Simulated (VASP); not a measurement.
# CdTe (F-43m) in VASP: relaxation of cell and atoms with LDA

Aim: the relaxation of cell and atoms of CdTe with LDA.

Everything below comes from runs of VASP 6.6.1. Logs are shortened: lines on timing, memory, paths and dates and some standing lists are left out, and cuts for length are marked.

### 1 The cell of the first run

Symmetry: F-43m, No. 216, cubic system. Conventional cell: a = 6.617 Å, b = 6.617 Å, c = 6.617 Å, α = 90.00°, β = 90.00°, γ = 90.00°. Cd (site symmetry -43m) has 4 Te at 2.87 Å within 3.8 Å. Te (site symmetry -43m) has 4 Cd at 2.87 Å within 3.8 Å.

### 2 Relaxation of cell and atoms, LDA

Input file INCAR:

```
PREC     = Accurate       # precision mode
ENCUT    = 500            # plane-wave cutoff, eV
EDIFF    = 1E-7           # SCF threshold, eV
ISMEAR   = 0              # smearing method
SIGMA    = 0.02           # smearing width, eV
LREAL    = F              # projectors in reciprocal space
LASPH    = T              # aspherical terms in the spheres
NELM     = 120            # most SCF steps
ALGO     = Normal         # electronic algorithm
ISIF     = 3              # what is computed and relaxed
LWAVE    = F              # write WAVECAR
LCHARG   = F              # write CHGCAR
GGA      = CA             # functional
IBRION   = 2              # ionic algorithm
NSW      = 70             # ionic steps
EDIFFG   = -0.005         # ionic threshold
GGA_COMPAT= F            
NELMIN   = 4
```

Input file KPOINTS:

```
Automatic mesh
0
Gamma
  10 10 10
```

Input file POSCAR:

```
CdTe
1.0
    0.0000000000      3.3086866245      3.3086866245
    3.3086866245      0.0000000000      3.3086866245
    3.3086866245      3.3086866245      0.0000000000
Cd Te
1 1
Direct
    0.0000000000      0.0000000000      0.0000000000
    0.2500000000      0.2500000000      0.2500000000
```

Potentials or basis: VASP PAW LDA potentials, release 64 (Cd, Te).

Command:

```bash
$ cat potpaw_LDA.64/Cd/POTCAR potpaw_LDA.64/Te/POTCAR > POTCAR
$ mpirun -np 1 vasp_std > vasp.out
```

OUTCAR:

```text
PREC = Accurate
   ENCUT = 500
   EDIFF = 1E-7
   ISMEAR = 0
   LREAL = F
   LASPH = T
   NELM = 120
   ISIF = 3
   GGA = CA
   IBRION = 2
   NSW = 70
   EDIFFG = -0.005
   NELMIN = 4

 ion  position               nearest neighbor table
   1  0.000  0.000  0.000-   2 2.87   2 2.87   2 2.87   2 2.87
   2  0.250  0.250  0.250-   1 2.87   1 2.87   1 2.87   1 2.87

  LATTYP: Found a face centered cubic cell.
 ALAT       =     6.6173732490

  Lattice vectors:

 A1 = (   0.0000000000,   3.3086866245,   3.3086866245)
 A2 = (   3.3086866245,   0.0000000000,   3.3086866245)
 A3 = (   3.3086866245,   3.3086866245,   0.0000000000)

Analysis of symmetry for initial positions (statically):
=====================================================================
 Subroutine PRICEL returns:
 Original cell was already a primitive cell.

 Routine SETGRP: Setting up the symmetry group for a
 face centered cubic supercell.

 Subroutine GETGRP returns: Found 24 space group operations
 (whereof 24 operations were pure point group operations)
 out of a pool of 48 trial point group operations.

The static configuration has the point symmetry T_d .

Analysis of symmetry for dynamics (positions and initial velocities):
=====================================================================
 Subroutine PRICEL returns:
 Original cell was already a primitive cell.

 Routine SETGRP: Setting up the symmetry group for a
 face centered cubic supercell.

 Subroutine GETGRP returns: Found 24 space group operations
 (whereof 24 operations were pure point group operations)
 out of a pool of 48 trial point group operations.

The dynamic configuration has the point symmetry T_d .

 Subroutine INISYM returns: Found 24 space group operations
 (whereof 24 operations are pure point group operations),
 and found     1 'primitive' translations

----------------------------------------------------------------------------------------

                                     Primitive cell

  volume of cell :      72.4431

  direct lattice vectors                    reciprocal lattice vectors
     0.000000000  3.308686624  3.308686624    -0.151117364  0.151117364  0.151117364
     3.308686624  0.000000000  3.308686624     0.151117364 -0.151117364  0.151117364
     3.308686624  3.308686624  0.000000000     0.151117364  0.151117364 -0.151117364

  length of vectors
     4.679189498  4.679189498  4.679189498     0.261742952  0.261742952  0.261742952

  position of ions in fractional coordinates (direct lattice)
     0.000000000  0.000000000  0.000000000
     0.250000000  0.250000000  0.250000000

  ion indices of the primitive-cell ions
   primitive index   ion index
                 1           1
                 2           2

----------------------------------------------------------------------------------------

 KPOINTS: Automatic mesh

Automatic generation of k-mesh.
 Grid dimensions read from file:
 generate k-points for:   10   10   10

 Generating k-lattice:

  Cartesian coordinates                     Fractional coordinates (reciprocal lattice)
    -0.015111736  0.015111736  0.015111736     0.100000000  0.000000000  0.000000000
     0.015111736 -0.015111736  0.015111736     0.000000000  0.100000000  0.000000000
     0.015111736  0.015111736 -0.015111736     0.000000000  0.000000000  0.100000000

  Length of vectors
     0.026174295  0.026174295  0.026174295

  Shift w.r.t. Gamma in fractional coordinates (k-lattice)
     0.000000000  0.000000000  0.000000000

 Subroutine IBZKPT returns following result:
 ===========================================

 Found     47 irreducible k-points:

 Following reciprocal coordinates:
            Coordinates               Weight
  0.000000  0.000000  0.000000      1.000000
  0.100000  0.000000  0.000000      8.000000
  0.200000  0.000000  0.000000      8.000000
  0.300000  0.000000  0.000000      8.000000
  0.400000  0.000000  0.000000      8.000000
  0.500000  0.000000  0.000000      4.000000
[... 16 lines left out ...]
  0.300000  0.300000  0.000000      6.000000
  0.400000  0.300000  0.000000     24.000000
 [... further k-points ...]
   k-points           NKPTS =     47   k-points in BZ     NKDIM =     47   number of bands    NBANDS=     13
   number of dos      NEDOS =    301   number of ions     NIONS =      2
   total plane-waves  NPLWV =  46656
   dimension x,y,z NGX =    36 NGY =   36 NGZ =   36
   dimension x,y,z NGXF=    72 NGYF=   72 NGZF=   72
   ions per type =               1   1
   NGX,Y,Z   is equivalent  to a cutoff of  12.79, 12.79, 12.79 a.u.
   NGXF,Y,Z  is equivalent  to a cutoff of  25.58, 25.58, 25.58 a.u.
 SYSTEM =  unknown system
   PREC   = accura    normal or accurate (medium, high low for compatibility)
   ISTART =      0    job   : 0-new  1-cont  2-samecut
   ICHARG =      2    charge: 1-file 2-atom 10-const
   ISPIN  =      1    spin polarized calculation?
   LNONCOLLINEAR =      F non collinear calculations
   LSORBIT =      F    spin-orbit coupling
   LASPH  =      T    aspherical Exc in radial PAW
   ENCUT  =  500.0 eV  36.75 Ry    6.06 a.u.   8.53  8.53  8.53*2*pi/ulx,y,z
   NELM   =    120;   NELMIN=  4; NELMDL= -5     # of ELM steps
   EDIFF  = 0.1E-06   stopping-criterion for ELM
   LREAL  =      F    real-space projection
   EDIFFG = -.5E-02   stopping-criterion for IOM
   NSW    =     70    number of steps for IOM
   IBRION =      2    ionic relax: 0-MD 1-quasi-New 2-CG
   NFREE  =      1    steps in history (QN), initial steepest desc. (CG)
   ISIF   =      3    stress and relaxation
   ISYM   =      2    0-nonsym 1-usesym 2-fastsym
   POTIM  = 0.5000    time-step for ionic-motion
   TEBEG  =    0.0;   TEEND  =   0.0 temperature during run
   PSTRESS=    0.0 pullay stress
   NELECT =      18.0000    total number of electrons
   NUPDOWN=      -1.0000    fix difference up-down
   EMIN   =  10.00;   EMAX   =-10.00  energy-range for DOS
   EFERMI =   0.00;   METHOD = LEGACY
   ISMEAR =     0;   SIGMA  =   0.02  broadening in eV -4-tet -1-fermi 0-gaus
   EFERMI_NEDOS =   21; number of points for ismear=-14 and -15
   IALGO  =     38    algorithm
   IMIX   =      4    mixing-type and parameters
     AMIX     =   0.40;   BMIX     =  1.00
     AMIX_MAG =   1.60;   BMIX_MAG =  1.00
  volume/ion in A,a.u.               =      36.22       244.44
  Fermi-wavevector in a.u.,A,eV,Ry     =   1.029201  1.944907 14.412024  1.059254
  Thomas-Fermi vector in A             =   2.163236
   LORBIT       =      0    0 simple, 1 ext, 2 COOP (PROOUT), +10 PAW based schemes
   GGA     = CA    functional components
   LHFCALC =     F    Hartree Fock is set to
   AEXX    =    0.0000 exact exchange contribution
   IVDW    =     0    specifies the selected vdW correction
   LEPSILON=     F    determine dielectric tensor
   LRPA    =     F    only Hartree local field effects (RPA)
 conjugate gradient relaxation of ions
 non-spin polarized calculation
 Gauss-broadening in eV      SIGMA  =   0.02
  energy-cutoff  :      500.00
  volume of cell :       72.44
 maximum number of plane-waves:      1855
 NGX is ok and might be reduce to    36

--------------------------------------- Ionic step        1  -------------------------------------------

 number of electron      18.0000006 magnetization

 Free energy of the ion-electron system (eV)
  ---------------------------------------------------
  ext. energy  EPLUGINS =         0.00000000
  ---------------------------------------------------
  free energy    TOTEN  =        -5.98100765 eV

  energy without entropy =       -5.98100765  energy(sigma->0) =       -5.98100765

------------------------ aborting loop because EDIFF is reached ----------------------------------------

  FORCE on cell =-STRESS in cart. coord.  units (eV):
  Direction    XX          YY          ZZ          XY          YZ          ZX
  --------------------------------------------------------------------------------------
  -------------------------------------------------------------------------------------
  Total       -1.5159261     -1.5159261     -1.5159261     -0.0000000     -0.0000000     -0.0000000
  in kB      -33.5267697    -33.5267697    -33.5267697     -0.0000000     -0.0000000     -0.0000000
  external PRESSURE =     -33.5267697 kB  Pullay stress =       0.0000000 kB
[... 57 lines left out ...]
  energy  without entropy=       -6.0479328692  energy(sigma->0) =       -6.04793287

--------------------------------------- Ionic step        3  -------------------------------------------

 number of electron      17.9999994 magnetization

 Free energy of the ion-electron system (eV)
  ---------------------------------------------------
  ext. energy  EPLUGINS =         0.00000000
  ---------------------------------------------------
  free energy    TOTEN  =        -6.05233018 eV

  energy without entropy =       -6.05233018  energy(sigma->0) =       -6.05233018

 E-fermi :   2.5633     XC(G=0):  -9.0685

 val. band max:        2.4177361706   @ k =   0.0000   0.0000   0.0000
 cond. band min:       3.0561477394   @ k =   0.0000   0.0000   0.0000
 fundamental gap:      0.6384115688
 Fermi energy:         2.5632942569

 k-point     1 :       0.0000    0.0000    0.0000
  band No.  band energies     occupation
      1      -8.9877      2.00000
      2      -5.9744      2.00000
      3      -5.9744      2.00000
      4      -5.9744      2.00000
      5      -5.6888      2.00000
      6      -5.6888      2.00000
      7       2.4177      2.00000
      8       2.4177      2.00000
      9       2.4177      2.00000
     10       3.0561      0.00000
     11       6.8998      0.00000
     12       6.8998      0.00000
     13       6.8998      0.00000
[... 353 lines left out ...]
 k-point    24 :       0.4000    0.3000    0.0000
  band No.  band energies     occupation
      1      -8.5304      2.00000
      2      -5.8500      2.00000
      3      -5.8390      2.00000
      4      -5.7792      2.00000
      5      -5.6642      2.00000
      6      -5.4290      2.00000
      7      -1.4289      2.00000
      8       0.5994      2.00000
      9       0.7924      2.00000
     10       5.1183      0.00000
     11       5.6209      0.00000
     12       9.0758      0.00000
     13       9.8264      0.00000

 [... further k-points ...]
[... 5 lines left out ...]
  --------------------------------------------------------------------------------------
  -------------------------------------------------------------------------------------
  Total        0.0017912      0.0017912      0.0017912      0.0000000      0.0000000      0.0000000
  in kB        0.0433687      0.0433687      0.0433687      0.0000000      0.0000000      0.0000000
  external PRESSURE =       0.0433687 kB  Pullay stress =       0.0000000 kB
[... 17 lines left out ...]
  FREE ENERGIE OF THE ION-ELECTRON SYSTEM (eV)
  ---------------------------------------------------
  free  energy   TOTEN  =        -6.0523301800 eV

  energy  without entropy=       -6.0523301800  energy(sigma->0) =       -6.05233018

 reached required accuracy - stopping structural energy minimisation
```

It took 77 s on 1 thread of Intel Xeon (Emerald Rapids), shared host; peak memory 0.2 GiB.

What came out:

| Property | Result |
| --- | --- |
| Free energy | -6.0523 eV |
| Relaxed volume | 33.09 Å³/atom |
| Relaxed cell | a = 4.540 Å, b = 4.540 Å, c = 4.540 Å, α = 60.00°, β = 60.00°, γ = 60.00° |
| Space group after relaxing (to 0.1 Å) | F-43m (No. 216) |
| Energy gained by relaxing | 35.7 meV/atom |
| Ionic steps | 3 |
| Pressure after relaxing | 0.0 GPa |
| Band gap on the k mesh | 0.64 eV |

The path:
| step | energy change (eV) | largest force (eV/Å) | pressure (GPa) | volume (Å³) |
| --- | --- | --- | --- | --- |
| 1 | 0.0000 | 0.0000 | -3.35 | 72.44 |
| 2 | -0.0669 | 0.0000 | 1.03 | 64.78 |
| 3 | -0.0713 | 0.0000 | 0.00 | 66.17 |

Final structure:
```yaml
crystal:
  lattice:
    - [0.00000, 3.21031, 3.21031]
    - [3.21031, 0.00000, 3.21031]
    - [3.21031, 3.21031, 0.00000]
  atoms:
    - { symbol: Cd, position: [0.00000, 0.00000, 0.00000] }
    - { symbol: Te, position: [0.25000, 0.25000, 0.25000] }
```

Caveat: semilocal functionals underestimate gaps, and a narrow one can read as zero; spin-orbit coupling is left out, which moves the levels of the heavy elements. LDA usually gives volumes a few per cent too small.
